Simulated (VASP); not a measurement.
**Ga4SnS3: single point with PBE**

Crystal: Ga4SnS3.

```
Ga Sn S
1.0
     3.87217    0.00000    0.00000
    -1.93609    3.35340    0.00000
     0.00000    0.00000   13.87946
Ga Sn S
4 1 3
Direct
  0.66667 0.33333 0.60650
  0.33333 0.66667 0.39350
  0.66667 0.33333 0.23589
  0.33333 0.66667 0.76411
  0.00000 0.00000 0.00000
  0.00000 0.00000 0.50000
  0.33333 0.66667 0.12870
  0.66667 0.33333 0.87130
```

| Quantity | Value |
| --- | --- |
| Program | VASP 6.6.1 |
| Task | single point |
| Functional | PBE |
| Potentials or basis | VASP PAW PBE potentials, release 64 (Ga_d, Sn_d, S) |
| Cutoff | 500 eV |
| k mesh | 4 × 4 × 1 |
| Occupations | gaussian, width 0.15 eV |
| Spin | no spin polarisation |

The pressure is 0.2 GPa and the largest force is 0.069 eV/Å. The band gap on the k mesh is 0.35 eV (least direct gap 1.19 eV).

Forces on the atoms (eV/Å):
```
Ga   0.000  0.000 -0.002
Ga   0.000  0.000  0.002
Ga   0.000  0.000  0.010
Ga   0.000  0.000 -0.010
Sn   0.000  0.000  0.000
S    0.000  0.000  0.000
S    0.000  0.000  0.069
S    0.000  0.000 -0.069
```

Stress tensor (GPa, compression positive):
```
0.28 0.00 0.00
0.00 0.28 0.00
0.00 0.00 0.18
```

Levels at points of the mesh, in eV from the valence-band top:
| k point | band 38 | band 39 | band 40 | band 41 | band 42 | band 43 | band 44 | band 45 | band 46 | band 47 |
| --- | --- | --- | --- | --- | --- | --- | --- | --- | --- | --- |
| (0.00, 0.00, 0.00) | -2.60 | -2.60 | -2.20 | -0.23 | 0.00 | 1.64 | 2.05 | 2.25 | 2.25 | 2.81 |
| (0.50, 0.00, 0.00) | -3.49 | -3.27 | -2.86 | -1.71 | -1.67 | 0.35 | 0.61 | 1.43 | 1.50 | 1.75 |

Wall time 60 s on 1 thread of Intel Xeon 8481C, on a shared host, peak memory 0.28 GiB.

Caveat: the k points lie up to 0.47 Å⁻¹ apart; spin-orbit coupling is left out, which moves the levels of the heavy elements. A k mesh can miss the band edges.
